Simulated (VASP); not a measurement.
# WAu in VASP: notebook

The runs below take WAu through single point, relaxation of cell and atoms, with LDA, BLYP+D4, PBE, HSE06.

All numbers are computed with VASP 6.6.1; they aren't measurements. Logs are shortened: lines on timing, memory, paths and dates and some standing lists are left out, and cuts for length are marked.

### Step 1. The cell of the first run

The typed cell holds 2 atoms: a = 3.886 Å, b = 3.886 Å, c = 3.886 Å, α = 60.00°, β = 60.00°, γ = 60.00°.

### Step 2. Single point, LDA

File INCAR:

```
SYSTEM = WAu
ALGO = Normal ; EDIFF = 1E-6
ENCUT = 540 ; GGA_COMPAT = .False.
ISIF = 2 ; ISMEAR = 0
LASPH = .True. ; LCHARG = .True.
LELF = .True. ; LREAL = .False.
LVHAR = .True. ; LWAVE = .False.
NBANDS = 24 ; NELM = 120
PREC = Accurate ; SIGMA = 0.05
```

File KPOINTS:

```
k-points
0
Gamma
  8 8 8
  0 0 0
```

File POSCAR:

```
WAu
1.0
    0.0000000000      2.7479792600      2.7479792600
    2.7479792600      0.0000000000      2.7479792600
    2.7479792600      2.7479792600      0.0000000000
W Au
1 1
Direct
    0.0038740000     -0.0029770000     -0.0070910000
    0.7383630000      0.7513000000      0.7580640000
```

Potentials or basis: VASP PAW LDA potentials, release 64 (W_sv, Au_sv_GW).

The run is started by

```bash
cat potpaw_LDA.64/W_sv/POTCAR potpaw_LDA.64/Au_sv_GW/POTCAR > POTCAR
mpirun -np 1 vasp_std > vasp.out
```

OUTCAR:

```text
SYSTEM = WAu
   EDIFF = 1E-6
   ENCUT = 540
   ISIF = 2
   ISMEAR = 0
   LASPH = .True.
   LREAL = .False.
   NELM = 120
   PREC = Accurate

 ion  position               nearest neighbor table
   1  0.004  0.997  0.993-   2 2.33   2 2.37   2 2.39   2 2.43
   2  0.738  0.751  0.758-   1 2.33   1 2.37   1 2.39   1 2.43

  LATTYP: Found a face centered cubic cell.
 ALAT       =     5.4959585200

  Lattice vectors:

 A1 = (   0.0000000000,   2.7479792600,   2.7479792600)
 A2 = (   2.7479792600,   0.0000000000,   2.7479792600)
 A3 = (   2.7479792600,   2.7479792600,   0.0000000000)

Analysis of symmetry for initial positions (statically):
=====================================================================
 Subroutine PRICEL returns:
 Original cell was already a primitive cell.

 Routine SETGRP: Setting up the symmetry group for a
 face centered cubic supercell.

 Subroutine GETGRP returns: Found  1 space group operations
 (whereof  1 operations were pure point group operations)
 out of a pool of 48 trial point group operations.

The static configuration has the point symmetry C_1 .

Analysis of symmetry for dynamics (positions and initial velocities):
=====================================================================
 Subroutine PRICEL returns:
 Original cell was already a primitive cell.

 Routine SETGRP: Setting up the symmetry group for a
 face centered cubic supercell.

 Subroutine GETGRP returns: Found  1 space group operations
 (whereof  1 operations were pure point group operations)
 out of a pool of 48 trial point group operations.

The dynamic configuration has the point symmetry C_1 .

 Subroutine INISYM returns: Found  1 space group operations
 (whereof  1 operations are pure point group operations),
 and found     1 'primitive' translations

----------------------------------------------------------------------------------------

                                     Primitive cell

  volume of cell :      41.5021

  direct lattice vectors                    reciprocal lattice vectors
     0.000000000  2.747979260  2.747979260    -0.181951883  0.181951883  0.181951883
     2.747979260  0.000000000  2.747979260     0.181951883 -0.181951883  0.181951883
     2.747979260  2.747979260  0.000000000     0.181951883  0.181951883 -0.181951883

  length of vectors
     3.886229539  3.886229539  3.886229539     0.315149905  0.315149905  0.315149905

  position of ions in fractional coordinates (direct lattice)
     0.003874000  0.997023000  0.992909000
     0.738363000  0.751300000  0.758064000

  ion indices of the primitive-cell ions
   primitive index   ion index
                 1           1
                 2           2

----------------------------------------------------------------------------------------

 KPOINTS: k-points

Automatic generation of k-mesh.
 Grid dimensions read from file:
 generate k-points for:    8    8    8

 Generating k-lattice:

  Cartesian coordinates                     Fractional coordinates (reciprocal lattice)
    -0.022743985  0.022743985  0.022743985     0.125000000  0.000000000  0.000000000
     0.022743985 -0.022743985  0.022743985     0.000000000  0.125000000  0.000000000
     0.022743985  0.022743985 -0.022743985     0.000000000  0.000000000  0.125000000

  Length of vectors
     0.039393738  0.039393738  0.039393738

  Shift w.r.t. Gamma in fractional coordinates (k-lattice)
     0.000000000  0.000000000  0.000000000

 Subroutine IBZKPT returns following result:
 ===========================================

 Found    260 irreducible k-points:

 Following reciprocal coordinates:
            Coordinates               Weight
  0.000000  0.000000  0.000000      1.000000
  0.125000  0.000000  0.000000      2.000000
  0.000000  0.125000  0.000000      2.000000
  0.000000  0.000000  0.125000      2.000000
  0.125000  0.125000  0.125000      2.000000
  0.250000  0.000000  0.000000      2.000000
[... 16 lines left out ...]
  0.125000  0.000000  0.250000      2.000000
  0.125000  0.125000 -0.125000      2.000000
 [... further k-points ...]
   k-points           NKPTS =    260   k-points in BZ     NKDIM =    260   number of bands    NBANDS=     24
   number of dos      NEDOS =    301   number of ions     NIONS =      2
   total plane-waves  NPLWV =  27000
   dimension x,y,z NGX =    30 NGY =   30 NGZ =   30
   dimension x,y,z NGXF=    60 NGYF=   60 NGZF=   60
   ions per type =               1   1
   NGX,Y,Z   is equivalent  to a cutoff of  12.83, 12.83, 12.83 a.u.
   NGXF,Y,Z  is equivalent  to a cutoff of  25.67, 25.67, 25.67 a.u.
 SYSTEM =  WAu
   PREC   = accura    normal or accurate (medium, high low for compatibility)
   ISTART =      0    job   : 0-new  1-cont  2-samecut
   ICHARG =      2    charge: 1-file 2-atom 10-const
   ISPIN  =      1    spin polarized calculation?
   LNONCOLLINEAR =      F non collinear calculations
   LSORBIT =      F    spin-orbit coupling
   LASPH  =      T    aspherical Exc in radial PAW
   ENCUT  =  540.0 eV  39.69 Ry    6.30 a.u.   7.36  7.36  7.36*2*pi/ulx,y,z
   NELM   =    120;   NELMIN=  2; NELMDL= -5     # of ELM steps
   EDIFF  = 0.1E-05   stopping-criterion for ELM
   LREAL  =      F    real-space projection
   EDIFFG = 0.1E-04   stopping-criterion for IOM
   NSW    =      0    number of steps for IOM
   IBRION =     -1    ionic relax: 0-MD 1-quasi-New 2-CG
   NFREE  =      0    steps in history (QN), initial steepest desc. (CG)
   ISIF   =      2    stress and relaxation
   ISYM   =      2    0-nonsym 1-usesym 2-fastsym
   POTIM  = 0.5000    time-step for ionic-motion
   TEBEG  =    0.0;   TEEND  =   0.0 temperature during run
   PSTRESS=    0.0 pullay stress
   NELECT =      33.0000    total number of electrons
   NUPDOWN=      -1.0000    fix difference up-down
   EMIN   =  10.00;   EMAX   =-10.00  energy-range for DOS
   EFERMI =   0.00;   METHOD = LEGACY
   ISMEAR =     0;   SIGMA  =   0.05  broadening in eV -4-tet -1-fermi 0-gaus
   EFERMI_NEDOS =   21; number of points for ismear=-14 and -15
   IALGO  =     38    algorithm
   IMIX   =      4    mixing-type and parameters
     AMIX     =   0.40;   BMIX     =  1.00
     AMIX_MAG =   1.60;   BMIX_MAG =  1.00
  volume/ion in A,a.u.               =      20.75       140.04
  Fermi-wavevector in a.u.,A,eV,Ry     =   1.516664  2.866079 31.297067  2.300270
  Thomas-Fermi vector in A             =   2.626023
   LORBIT       =      0    0 simple, 1 ext, 2 COOP (PROOUT), +10 PAW based schemes
   GGA     = CA    functional components
   LHFCALC =     F    Hartree Fock is set to
   AEXX    =    0.0000 exact exchange contribution
   IVDW    =     0    specifies the selected vdW correction
   LEPSILON=     F    determine dielectric tensor
   LRPA    =     F    only Hartree local field effects (RPA)
 non-spin polarized calculation
 Gauss-broadening in eV      SIGMA  =   0.05
  energy-cutoff  :      540.00
  volume of cell :       41.50
 maximum number of plane-waves:      1243
 NGX is ok and might be reduce to    30

 number of electron      33.0000000 magnetization

 Free energy of the ion-electron system (eV)
  ---------------------------------------------------
  ext. energy  EPLUGINS =         0.00000000
  ---------------------------------------------------
  free energy    TOTEN  =       -13.42322492 eV

  energy without entropy =      -13.42042587  energy(sigma->0) =      -13.42182539

 E-fermi :   7.0601     XC(G=0): -12.0553

 val. band max:        7.0566842024   @ k =   0.1250  -0.3750   0.2500
 cond. band min:       7.0604771193   @ k =   0.0000   0.5000   0.2500
 fundamental gap:      0.0037929168
 Fermi energy:         7.0601099529

 k-point     1 :       0.0000    0.0000    0.0000
  band No.  band energies     occupation
      1    -100.2516      2.00000
      2     -66.5337      2.00000
      3     -51.9019      2.00000
      4     -51.8398      2.00000
      5     -51.7910      2.00000
      6     -31.1105      2.00000
[... 16 lines left out ...]
     23      18.9078      0.00000
     24      19.0553      0.00000

 k-point     2 :       0.1250    0.0000    0.0000
  band No.  band energies     occupation
      1    -100.2515      2.00000
      2     -66.5342      2.00000
      3     -51.9002      2.00000
      4     -51.8399      2.00000
      5     -51.7911      2.00000
      6     -31.1147      2.00000
[... 16 lines left out ...]
     23      19.0394      0.00000
     24      19.2904      0.00000

 k-point     3 :       0.0000    0.1250    0.0000
  band No.  band energies     occupation
      1    -100.2515      2.00000
      2     -66.5341      2.00000
      3     -51.9018      2.00000
      4     -51.8390      2.00000
      5     -51.7909      2.00000
      6     -31.1100      2.00000
[... 16 lines left out ...]
     23      18.9572      0.00000
     24      19.2055      0.00000

 k-point     4 :       0.0000    0.0000    0.1250
  band No.  band energies     occupation
      1    -100.2515      2.00000
      2     -66.5340      2.00000
      3     -51.9019      2.00000
      4     -51.8398      2.00000
      5     -51.7902      2.00000
      6     -31.1099      2.00000
[... 16 lines left out ...]
     23      18.9438      0.00000
     24      19.0983      0.00000

 k-point     5 :       0.1250    0.1250    0.1250
  band No.  band energies     occupation
      1    -100.2515      2.00000
      2     -66.5341      2.00000
      3     -51.9013      2.00000
      4     -51.8392      2.00000
      5     -51.7911      2.00000
      6     -31.1116      2.00000
[... 451 lines left out ...]
 k-point    22 :       0.0000    0.2500    0.1250
  band No.  band energies     occupation
      1    -100.2515      2.00000
      2     -66.5350      2.00000
      3     -51.9019      2.00000
      4     -51.8364      2.00000
      5     -51.7919      2.00000
      6     -31.1109      2.00000
[... 16 lines left out ...]
     23      17.4318      0.00000
     24      19.0107      0.00000

 k-point    23 :       0.1250    0.0000    0.2500
  band No.  band energies     occupation
      1    -100.2515      2.00000
      2     -66.5348      2.00000
      3     -51.9011      2.00000
      4     -51.8406      2.00000
      5     -51.7892      2.00000
      6     -31.1121      2.00000
[... 16 lines left out ...]
     23      17.4097      0.00000
     24      18.7461      0.00000

 k-point    24 :       0.1250    0.1250   -0.1250
  band No.  band energies     occupation
      1    -100.2515      2.00000
      2     -66.5348      2.00000
      3     -51.9011      2.00000
      4     -51.8401      2.00000
      5     -51.7896      2.00000
      6     -31.1130      2.00000
[... 16 lines left out ...]
     23      17.4267      0.00000
     24      18.8566      0.00000

 [... further k-points ...]

------------------------ aborting loop because EDIFF is reached ----------------------------------------

  FORCE on cell =-STRESS in cart. coord.  units (eV):
  Direction    XX          YY          ZZ          XY          YZ          ZX
  --------------------------------------------------------------------------------------
  -------------------------------------------------------------------------------------
  Total        6.2177631      6.3134143      6.2841556     -0.9283756      1.5995852     -0.1159427
  in kB      240.0349101    243.7274959    242.5979699    -35.8396654     61.7515156     -4.4759342
  external PRESSURE =     242.1201253 kB  Pullay stress =       0.0000000 kB

 VOLUME and BASIS-vectors are now :
 -----------------------------------------------------------------------------
  energy-cutoff  :      540.00
  volume of cell :       41.50
      direct lattice vectors                 reciprocal lattice vectors
     0.000000000  2.747979260  2.747979260    -0.181951883  0.181951883  0.181951883
     2.747979260  0.000000000  2.747979260     0.181951883 -0.181951883  0.181951883
     2.747979260  2.747979260  0.000000000     0.181951883  0.181951883 -0.181951883

 POSITION                                       TOTAL-FORCE (eV/Angst)
 -----------------------------------------------------------------------------------
      5.46829      2.73914      2.75044         1.156147     -0.110707     -0.672298
      4.14770      4.11215      4.09356        -1.156147      0.110707      0.672298
 -----------------------------------------------------------------------------------
    total drift:                                0.000529     -0.000039     -0.000226

  FREE ENERGIE OF THE ION-ELECTRON SYSTEM (eV)
  ---------------------------------------------------
  free  energy   TOTEN  =       -13.4232249200 eV

  energy  without entropy=      -13.4204258669  energy(sigma->0) =      -13.42182539
```

Run time: 5.6 min. Hardware: 1 thread of Intel Xeon Platinum 8488C (Sapphire Rapids), shared host; peak memory 0.39 GiB.

Results:

```yaml
Free_energy: -13.4232 eV
Pressure: 24.2 GPa
Largest_force: 1.342 eV/Å
Band_gap_on_the_k_mesh: zero (an odd number of electrons rules out a gap without spin polarisation)
```

Forces on the atoms (eV/Å):
```
W    1.156 -0.111 -0.672
Au  -1.156  0.111  0.672
```

Caveat: the cell stands under pressure; spin-orbit coupling is left out, which moves the levels of the heavy elements; forces of over 1 eV/Å act on the atoms, so gaps and moduli don't describe the material at rest.

(Part 1 of 3 ends here.)

The gap in the log of VASP goes by the Fermi energy; the results here count the filled bands.